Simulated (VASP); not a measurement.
# CaS (P1) in VASP: a series of runs

CaS is run at these levels: PBE; tasks: single point.

Program: VASP 6.6.1. These are calculated values, not measurements. Logs are shortened: lines on timing, memory, paths and dates and some standing lists are left out, and cuts for length are marked.

**1. The cell of the first run**

The typed cell holds 16 atoms: a = 8.041 Å, b = 8.041 Å, c = 8.041 Å, α = 60.00°, β = 60.00°, γ = 60.00°.

**2. Single point, PBE (dynamics (nvt nose hoover) at 200 K, volume x 1.0, from the last frame before)**

INCAR

```
ALGO = Normal
EDIFF = 1E-6
ENCUT = 400
GGA = PE
GGA_COMPAT = False
ISIF = 2
ISMEAR = -1
LASPH = True
LCHARG = False
LREAL = False
LWAVE = False
NBANDS = 78
NELM = 120
PREC = Accurate
SIGMA = 0.02
```

KPOINTS

```
Automatic mesh
0
Gamma
  2 2 2
  0.5 0.5 0.5
```

POSCAR

```
CaS
1.0
    0.0000000000      5.6860000000     -5.6860000000
    5.6860000000      5.6860000000      0.0000000000
    5.6860000000      0.0000000000     -5.6860000000
Ca S
8 8
Direct
    0.5064816215      0.0007146500      0.4932215090
    0.4881973268      0.5091589870      0.5010685895
    0.0061841365     -0.0010794935      0.5114030953
   -0.0044167253      0.4970331516      0.4939089870
    0.4971450932      0.0015501231     -0.0029398523
    0.4920299859      0.4984946359      0.0135187302
   -0.0110504749      0.0086570524      0.0029929652
    0.0109001055      0.4893258881      0.0032768203
    0.2485570700      0.7550324481      0.2441337496
    0.2608660746      0.2455730742      0.2438546430
    0.7475689413      0.7545003517      0.2347977489
    0.7575685895      0.2456783327      0.2500283152
    0.2453398699      0.7527408547      0.7591233732
    0.2441451811      0.2477524622      0.7487405030
    0.7633021456      0.7478290538      0.7473937742
    0.7508145445      0.2460741294      0.7513630848
```

Potentials or basis: VASP PAW PBE potentials, release 64 (Ca_sv, S).

Run with:

```
cat potpaw_PBE.64/Ca_sv/POTCAR potpaw_PBE.64/S/POTCAR > POTCAR
mpirun -np 1 vasp_std > vasp.out
```

OUTCAR:

```text
EDIFF = 1E-6
   ENCUT = 400
   GGA = PE
   ISIF = 2
   ISMEAR = -1
   LASPH = True
   LREAL = False
   NELM = 120
   PREC = Accurate

 ion  position               nearest neighbor table
   1  0.506  0.001  0.493-  10 2.81  12 2.82  14 2.86  11 2.87  13 2.90  15 2.91
   2  0.488  0.509  0.501-   9 2.82  13 2.85  11 2.87  14 2.88  16 2.92  12 2.93
   3  0.006  0.999  0.511-  13 2.77  16 2.77  15 2.81  10 2.85  12 2.90   9 2.91
   4  0.996  0.497  0.494-  16 2.82  10 2.85  14 2.86  15 2.87  11 2.88   9 2.91
   5  0.497  0.002  0.997-  11 2.78  10 2.79   9 2.82  16 2.83  14 2.85  15 2.86
   6  0.492  0.498  0.014-  10 2.76   9 2.77  13 2.85  12 2.86  16 2.93  15 2.96
[... 8 lines left out ...]
  15  0.763  0.748  0.747-   3 2.81   8 2.86   5 2.86   4 2.87   1 2.91   6 2.96
  16  0.751  0.246  0.751-   3 2.77   7 2.79   4 2.82   5 2.83   2 2.92   6 2.93

  LATTYP: Found a face centered cubic cell.
 ALAT       =    11.3720000000

  Lattice vectors:

 A1 = (   0.0000000000,   5.6860000000,  -5.6860000000)
 A2 = (   5.6860000000,   5.6860000000,   0.0000000000)
 A3 = (   5.6860000000,   0.0000000000,  -5.6860000000)

Analysis of symmetry for initial positions (statically):
=====================================================================
 Subroutine PRICEL returns:
 Original cell was already a primitive cell.

 Routine SETGRP: Setting up the symmetry group for a
 face centered cubic supercell.

 Subroutine GETGRP returns: Found  1 space group operations
 (whereof  1 operations were pure point group operations)
 out of a pool of 48 trial point group operations.

The static configuration has the point symmetry C_1 .

Analysis of symmetry for dynamics (positions and initial velocities):
=====================================================================
 Subroutine PRICEL returns:
 Original cell was already a primitive cell.

 Routine SETGRP: Setting up the symmetry group for a
 face centered cubic supercell.

 Subroutine GETGRP returns: Found  1 space group operations
 (whereof  1 operations were pure point group operations)
 out of a pool of 48 trial point group operations.

The dynamic configuration has the point symmetry C_1 .

 Subroutine INISYM returns: Found  1 space group operations
 (whereof  1 operations are pure point group operations),
 and found     1 'primitive' translations

----------------------------------------------------------------------------------------

                                     Primitive cell

  volume of cell :     367.6635

  direct lattice vectors                    reciprocal lattice vectors
     0.000000000  5.686000000 -5.686000000    -0.087935280  0.087935280 -0.087935280
     5.686000000  5.686000000  0.000000000     0.087935280  0.087935280  0.087935280
     5.686000000  0.000000000 -5.686000000     0.087935280 -0.087935280 -0.087935280

  length of vectors
     8.041218316  8.041218316  8.041218316     0.152308372  0.152308372  0.152308372

  position of ions in fractional coordinates (direct lattice)
     0.506481622  0.000714650  0.493221509
     0.488197327  0.509158987  0.501068590
     0.006184137  0.998920506  0.511403095
     0.995583275  0.497033152  0.493908987
     0.497145093  0.001550123  0.997060148
     0.492029986  0.498494636  0.013518730
[... 8 lines left out ...]
     0.763302146  0.747829054  0.747393774
     0.750814545  0.246074129  0.751363085

  ion indices of the primitive-cell ions
   primitive index   ion index
                 1           1
                 2           2
                 3           3
                 4           4
                 5           5
                 6           6
[... 8 lines left out ...]
                15          15
                16          16

----------------------------------------------------------------------------------------

 KPOINTS: Automatic mesh

Automatic generation of k-mesh.
 Grid dimensions read from file:
 generate k-points for:    2    2    2

 Generating k-lattice:

  Cartesian coordinates                     Fractional coordinates (reciprocal lattice)
    -0.043967640  0.043967640 -0.043967640     0.500000000  0.000000000  0.000000000
     0.043967640  0.043967640  0.043967640     0.000000000  0.500000000  0.000000000
     0.043967640 -0.043967640 -0.043967640     0.000000000  0.000000000  0.500000000

  Length of vectors
     0.076154186  0.076154186  0.076154186

  Shift w.r.t. Gamma in fractional coordinates (k-lattice)
     0.500000000  0.500000000  0.500000000

 Subroutine IBZKPT returns following result:
 ===========================================

 Found     16 irreducible k-points:

 Following reciprocal coordinates:
            Coordinates               Weight
  0.250000  0.250000  0.250000      2.000000
  0.250000  0.000000  0.000000      2.000000
  0.000000  0.000000 -0.250000      2.000000
  0.000000  0.250000  0.000000      2.000000
 -0.250000  0.250000  0.250000      2.000000
  0.250000 -0.250000  0.250000      2.000000
[... 8 lines left out ...]
  0.000000  0.250000  0.500000      2.000000
  0.500000  0.250000  0.000000      2.000000
   k-points           NKPTS =     16   k-points in BZ     NKDIM =     16   number of bands    NBANDS=     78
   number of dos      NEDOS =    301   number of ions     NIONS =     16
   total plane-waves  NPLWV = 157464
   dimension x,y,z NGX =    54 NGY =   54 NGZ =   54
   dimension x,y,z NGXF=   108 NGYF=  108 NGZF=  108
   ions per type =               8   8
   NGX,Y,Z   is equivalent  to a cutoff of  11.16, 11.16, 11.16 a.u.
   NGXF,Y,Z  is equivalent  to a cutoff of  22.33, 22.33, 22.33 a.u.
 SYSTEM =  unknown system
   PREC   = accura    normal or accurate (medium, high low for compatibility)
   ISTART =      0    job   : 0-new  1-cont  2-samecut
   ICHARG =      2    charge: 1-file 2-atom 10-const
   ISPIN  =      1    spin polarized calculation?
   LNONCOLLINEAR =      F non collinear calculations
   LSORBIT =      F    spin-orbit coupling
   LASPH  =      T    aspherical Exc in radial PAW
   ENCUT  =  400.0 eV  29.40 Ry    5.42 a.u.  13.11 13.11 13.11*2*pi/ulx,y,z
   NELM   =    120;   NELMIN=  2; NELMDL= -5     # of ELM steps
   EDIFF  = 0.1E-05   stopping-criterion for ELM
   LREAL  =      F    real-space projection
   EDIFFG = 0.1E-04   stopping-criterion for IOM
   NSW    =      0    number of steps for IOM
   IBRION =     -1    ionic relax: 0-MD 1-quasi-New 2-CG
   NFREE  =      0    steps in history (QN), initial steepest desc. (CG)
   ISIF   =      2    stress and relaxation
   ISYM   =      2    0-nonsym 1-usesym 2-fastsym
   POTIM  = 0.5000    time-step for ionic-motion
   TEBEG  =    0.0;   TEEND  =   0.0 temperature during run
   PSTRESS=    0.0 pullay stress
   NELECT =     128.0000    total number of electrons
   NUPDOWN=      -1.0000    fix difference up-down
   EMIN   =  10.00;   EMAX   =-10.00  energy-range for DOS
   EFERMI =   0.00;   METHOD = LEGACY
   ISMEAR =    -1;   SIGMA  =   0.02  broadening in eV -4-tet -1-fermi 0-gaus
   EFERMI_NEDOS =   21; number of points for ismear=-14 and -15
   IALGO  =     38    algorithm
   IMIX   =      4    mixing-type and parameters
     AMIX     =   0.40;   BMIX     =  1.00
     AMIX_MAG =   1.60;   BMIX_MAG =  1.00
  volume/ion in A,a.u.               =      22.98       155.07
  Fermi-wavevector in a.u.,A,eV,Ry     =   1.151670  2.176340 18.045996  1.326343
  Thomas-Fermi vector in A             =   2.288326
   LORBIT       =      0    0 simple, 1 ext, 2 COOP (PROOUT), +10 PAW based schemes
   GGA     = PE    functional components
   LHFCALC =     F    Hartree Fock is set to
   AEXX    =    0.0000 exact exchange contribution
   IVDW    =     0    specifies the selected vdW correction
   LEPSILON=     F    determine dielectric tensor
   LRPA    =     F    only Hartree local field effects (RPA)
 non-spin polarized calculation
  energy-cutoff  :      400.00
  volume of cell :      367.66
 maximum number of plane-waves:      6696
 NGX is ok and might be reduce to    54
   NGX = 27   NGY = 27   NGZ = 27

 number of electron     128.0000004 magnetization

 Free energy of the ion-electron system (eV)
  ---------------------------------------------------
  ext. energy  EPLUGINS =         0.00000000
  ---------------------------------------------------
  free energy    TOTEN  =       -82.69127427 eV

  energy without entropy =      -82.69127427  energy(sigma->0) =      -82.69127427

 E-fermi :   3.1639     XC(G=0):  -9.3346

 val. band max:        2.5585939122   @ k =   0.2500   0.2500   0.2500
 cond. band min:       5.5338040402   @ k =   0.0000   0.2500   0.0000
 fundamental gap:      2.9752101279
 Fermi energy:         3.1638808306

 k-point     1 :       0.2500    0.2500    0.2500
  band No.  band energies     occupation
      1     -36.5744      2.00000
      2     -36.5220      2.00000
      3     -36.4933      2.00000
      4     -36.4390      2.00000
      5     -36.3559      2.00000
      6     -36.3373      2.00000
[... 68 lines left out ...]
     75       7.7016      0.00000
     76       7.9415      0.00000

 k-point     2 :       0.2500    0.0000    0.0000
  band No.  band energies     occupation
      1     -36.5744      2.00000
      2     -36.5219      2.00000
      3     -36.4933      2.00000
      4     -36.4390      2.00000
      5     -36.3558      2.00000
      6     -36.3372      2.00000
[... 68 lines left out ...]
     75       7.7139      0.00000
     76       7.9382      0.00000

 k-point     3 :       0.0000    0.0000   -0.2500
  band No.  band energies     occupation
      1     -36.5744      2.00000
      2     -36.5219      2.00000
      3     -36.4932      2.00000
      4     -36.4391      2.00000
      5     -36.3557      2.00000
      6     -36.3374      2.00000
[... 1016 lines left out ...]
     75       7.9289      0.00000
     76       8.1818      0.00000

 k-point    16 :       0.5000    0.2500    0.0000
  band No.  band energies     occupation
      1     -36.5743      2.00000
      2     -36.5219      2.00000
      3     -36.4933      2.00000
      4     -36.4390      2.00000
      5     -36.3557      2.00000
      6     -36.3374      2.00000
[... 68 lines left out ...]
     75       7.9266      0.00000
     76       8.2607      0.00000
 [bands above 76 left out]

------------------------ aborting loop because EDIFF is reached ----------------------------------------

  FORCE on cell =-STRESS in cart. coord.  units (eV):
  Direction    XX          YY          ZZ          XY          YZ          ZX
  --------------------------------------------------------------------------------------
  -------------------------------------------------------------------------------------
  Total        2.6536928      2.5119618      2.4965114      0.0486042      0.0374195      0.0393983
  in kB       11.5640690     10.9464437     10.8791151      0.2118040      0.1630641      0.1716870
  external PRESSURE =      11.1298759 kB  Pullay stress =       0.0000000 kB

 VOLUME and BASIS-vectors are now :
 -----------------------------------------------------------------------------
  energy-cutoff  :      400.00
  volume of cell :      367.66
      direct lattice vectors                 reciprocal lattice vectors
     0.000000000  5.686000000 -5.686000000    -0.087935280  0.087935280 -0.087935280
     5.686000000  5.686000000  0.000000000     0.087935280  0.087935280  0.087935280
     5.686000000  0.000000000 -5.686000000     0.087935280 -0.087935280 -0.087935280

 POSITION                                       TOTAL-FORCE (eV/Angst)
 -----------------------------------------------------------------------------------
      2.80852      2.88392     -5.68431         0.081896     -0.126600     -0.333416
      5.74415      5.67097     -5.62497        -0.204359      0.004290     -0.189000
      8.58770      5.71503     -2.94300        -0.287411     -0.220143      0.356628
      5.63450      8.48702     -8.46925         0.344303      0.172606     -0.100347
      5.67810      2.83558     -8.49605        -0.333625      0.029971      0.070433
      2.91131      5.63212     -2.87455        -0.287614      0.574625      0.040584
[... 8 lines left out ...]
      8.50184      8.59229     -8.58982        -0.062016     -0.307898      0.259155
      5.67143      5.66831     -8.54138         0.259582      0.111443      0.338809
 -----------------------------------------------------------------------------------
    total drift:                               -0.000220      0.000818     -0.000010

  FREE ENERGIE OF THE ION-ELECTRON SYSTEM (eV)
  ---------------------------------------------------
  free  energy   TOTEN  =       -82.6912742681 eV

  energy  without entropy=      -82.6912742681  energy(sigma->0) =      -82.69127427
```

Run time: 9.1 min. Hardware: 1 thread of Intel Xeon Platinum 8259CL at 2.50GHz (Skylake/Cascade Lake), shared host; peak memory 0.49 GiB.

What came out:

```
Free energy            : -82.6913 eV
Pressure               : 1.1 GPa
Largest force          : 0.644 eV/Å
Band gap on the k mesh : 2.98 eV
```

Forces on the atoms (eV/Å):
```
Ca   0.082 -0.127 -0.333
Ca  -0.204  0.004 -0.189
Ca  -0.287 -0.220  0.357
Ca   0.344  0.173 -0.100
Ca  -0.334  0.030  0.070
Ca  -0.288  0.575  0.041
Ca  -0.243  0.033 -0.185
Ca   0.066 -0.034  0.476
S    0.159 -0.206 -0.151
S    0.260 -0.208 -0.023
S    0.242 -0.214 -0.461
S    0.376 -0.076  0.054
S   -0.303  0.169 -0.136
S   -0.068  0.298 -0.017
S   -0.062 -0.308  0.259
S    0.260  0.111  0.339
```

Levels at points of the mesh, in eV from the valence-band top:
| k point | band 62 | band 63 | band 64 | band 65 | band 66 | band 67 |
| --- | --- | --- | --- | --- | --- | --- |
| (0.25, 0.25, 0.25) | -0.44 | 0.00 | 0.00 | 2.98 | 3.01 | 3.03 |

 A k mesh can miss the band edges.

(Part 1 of 2 ends here.)
